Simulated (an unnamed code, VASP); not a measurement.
## Two plane-wave programs on As

INCAR

```
SYSTEM = As
PREC     = Accurate       ! precision mode
ENCUT    = 400            ! plane-wave cutoff, eV
EDIFF    = 1E-8           ! SCF threshold, eV
ISMEAR   = -1             ! smearing method
SIGMA    = 0.15           ! smearing width, eV
LREAL    = .FALSE.        ! projectors in reciprocal space
LASPH    = .TRUE.         ! aspherical terms in the spheres
NELM     = 120            ! most SCF steps
ALGO     = Normal         ! electronic algorithm
ISIF     = 2              ! what is computed and relaxed
LWAVE    = .FALSE.        ! write WAVECAR
LCHARG   = .FALSE.        ! write CHGCAR
GGA      = PE             ! functional
IVDW     = 12             ! dispersion correction
LEFG     = .TRUE.       
NBANDS   = 38             ! bands
GGA_COMPAT= .FALSE.
```

KPOINTS

```
Automatic mesh
0
G
  12 12 10
  0 0 0
```

Contents of POSCAR:

```
As
1.0
    1.8643743148     -5.4219132809      0.0000000000
    1.8643743148      5.4219132809      0.0000000000
    0.0000000000      0.0000000000      4.2882141827
As
4
Direct
    0.1128210598      0.8871789402      0.0548461609
    0.6128210598      0.3871789402      0.4451538391
    0.8871789402      0.1128210598      0.9451538391
    0.3871789402      0.6128210598      0.5548461609
```

Input for the unnamed code:

```yaml
crystal:
  lattice:
    - [1.8643743148, -5.4219132809, 0.0]
    - [1.8643743148, 5.4219132809, 0.0]
    - [0.0, 0.0, 4.2882141827]
  atoms:
    - { symbol: As, position: [0.1128210598, 0.8871789402, 0.0548461609] }
    - { symbol: As, position: [0.6128210598, 0.3871789402, 0.4451538391] }
    - { symbol: As, position: [0.8871789402, 0.1128210598, 0.9451538391] }
    - { symbol: As, position: [0.3871789402, 0.6128210598, 0.5548461609] }
basis:
  ecutwfc: 420
kpoints:
  mp_grid: { grid: [12, 12, 10] }
hamiltonian:
  xc: pbe
  dispersion: d3bj
scf:
  occupations: { method: fermi_dirac, width: 0.15 }
output:
  forces: true
  stress: true
  eigenvalues: true
  efg: {}
checkpoint:
  read: start.run
  write: ck
  compress: false
  write_wavefunctions: false
  write_every: 100000
```

Alike in both runs: task electric field gradients; functional PBE; dispersion D3(BJ); k mesh 12 × 12 × 10; occupations fermi-dirac, width 0.15 eV; no spin polarisation.

|  | VASP | unnamed code |
| --- | --- | --- |
| version | VASP 6.6.1 | unnamed code |
| potentials or method | VASP PAW PBE potentials, release 64 (As_d) | scalar-relativistic, plane waves, PAW |
| plane-wave cutoff (eV) | 400 | 420 |
| valence electrons in the cell | 60 | 60 |

|  | VASP | unnamed code | unnamed code less VASP |
| --- | --- | --- | --- |
| gap on the k mesh at the Fermi level (eV) | none | none | - |
| rms of the force components (eV/Å) | 0.007 | 0.000 | -0.0071 |
| size of Vzz on the site where it differs most (V/Å²) | 87.9 | 91.8 | +3.90 |

Atom by atom the forces differ by 0.007 eV/Å (rms over components). A gap of «none» marks a metal or a gap that the smearing closes.

Time and hardware:

- unnamed code: 15 s of wall time on 2 threads of an Intel Xeon at 2.7 GHz, started by `dft run input.yaml --threads 2 --pin off --max-ram 5120MiB --backend cpu --events-out ev --progress --plain --runs-dir out`.

Each time is that of a single run on a shared host, so it is rough. A run may also have computed things that aren't shown. The unnamed code was a development build.
